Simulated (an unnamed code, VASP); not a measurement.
**Two plane-wave programs on Hf**

The input POSCAR:

```
Hf
1.0
    2.3998695990     -4.0673339195      0.0000000000
    2.3998695990      4.0673339195      0.0000000000
    0.0000000000      0.0000000000      4.8061236695
Hf
4
Direct
    0.1525000000      0.8475000000      0.0785000000
    0.6525000000      0.3475000000      0.4215000000
    0.8475000000      0.1525000000      0.9215000000
    0.3475000000      0.6525000000      0.5785000000
```

Contents of INCAR.step1:

```
PREC     = Accurate       # precision mode
ENCUT    = 520            # plane-wave cutoff, eV
ISMEAR   = 0              # smearing method
SIGMA    = 0.1            # smearing width, eV
LREAL    = F              # projectors in reciprocal space
LASPH    = T              # aspherical terms in the spheres
NELM     = 100            # most SCF steps
NBANDS   = 28             # bands
GGA      = PE             # functional
ALGO     = Normal         # electronic algorithm
EDIFF    = 1E-4           # SCF threshold, eV
LWAVE    = T              # write WAVECAR
LCHARG   = F              # write CHGCAR
```

File INCAR.step2:

```
PREC     = Accurate       # precision mode
ENCUT    = 520            # plane-wave cutoff, eV
EDIFF    = 1E-6           # SCF threshold, eV
ISMEAR   = 0              # smearing method
SIGMA    = 0.1            # smearing width, eV
LREAL    = F              # projectors in reciprocal space
LASPH    = T              # aspherical terms in the spheres
NELM     = 100            # most SCF steps
ALGO     = Normal         # electronic algorithm
ISIF     = 2              # what is computed and relaxed
LWAVE    = F              # write WAVECAR
LCHARG   = F              # write CHGCAR
METAGGA  = R2SCAN         # meta-GGA
LMIXTAU  = T            
NBANDS   = 28             # bands
ISTART   = 1
```

Contents of KPOINTS:

```
regular mesh
0
Gamma
  4 4 4
```

Input for the unnamed code:

```yaml
crystal:
  lattice:
    - [2.399869599, -4.0673339195, 0.0]
    - [2.399869599, 4.0673339195, 0.0]
    - [0.0, 0.0, 4.8061236695]
  atoms:
    - { symbol: Hf, position: [0.1525, 0.8475, 0.0785] }
    - { symbol: Hf, position: [0.6525, 0.3475, 0.4215] }
    - { symbol: Hf, position: [0.8475, 0.1525, 0.9215] }
    - { symbol: Hf, position: [0.3475, 0.6525, 0.5785] }
basis:
  ecutwfc: 500
kpoints:
  mp_grid: { grid: [4, 4, 4] }
hamiltonian:
  xc: r2scan
scf:
  occupations: { method: gaussian, width: 0.1 }
  lower_state_search: "off"
output:
  forces: true
  stress: true
  eigenvalues: true
```

Alike in both runs: task single point; functional r2SCAN; k mesh 4 × 4 × 4; occupations gaussian, width 0.1 eV; no spin polarisation.

|  | VASP | unnamed code |
| --- | --- | --- |
| version | VASP 6.6.1 | unnamed code |
| potentials or method | VASP PAW PBE potentials, release 64 (Hf_pv) | scalar-relativistic, plane waves, PAW |
| plane-wave cutoff (eV) | 520 | 500 |
| valence electrons in the cell | 40 | 104 |

The unnamed code gave:

* gap on the k mesh at the Fermi level (eV): none
* pressure (GPa): 9.3
* traceless stress, the component that is largest in VASP (GPa): 12.35
* rms of the force components (eV/Å): 0.591

Q: What did VASP give for the same quantities?

A: gap on the k mesh at the Fermi level (eV): none; pressure (GPa): 9.1; traceless stress, the component that is largest in VASP (GPa): 12.44; rms of the force components (eV/Å): 0.609.

VASP's potentials were made for PBE, not for r2SCAN. Atom by atom the forces differ by 0.019 eV/Å (rms over components). A gap of «none» marks a metal or a gap that the smearing closes. VASP's potentials hold 40 valence electrons a cell and the unnamed code's 104, so a difference there can come from the potentials and not from the codes.

The k mesh is coarse, so the values compare programs but aren't converged. Spin-orbit coupling is off throughout.
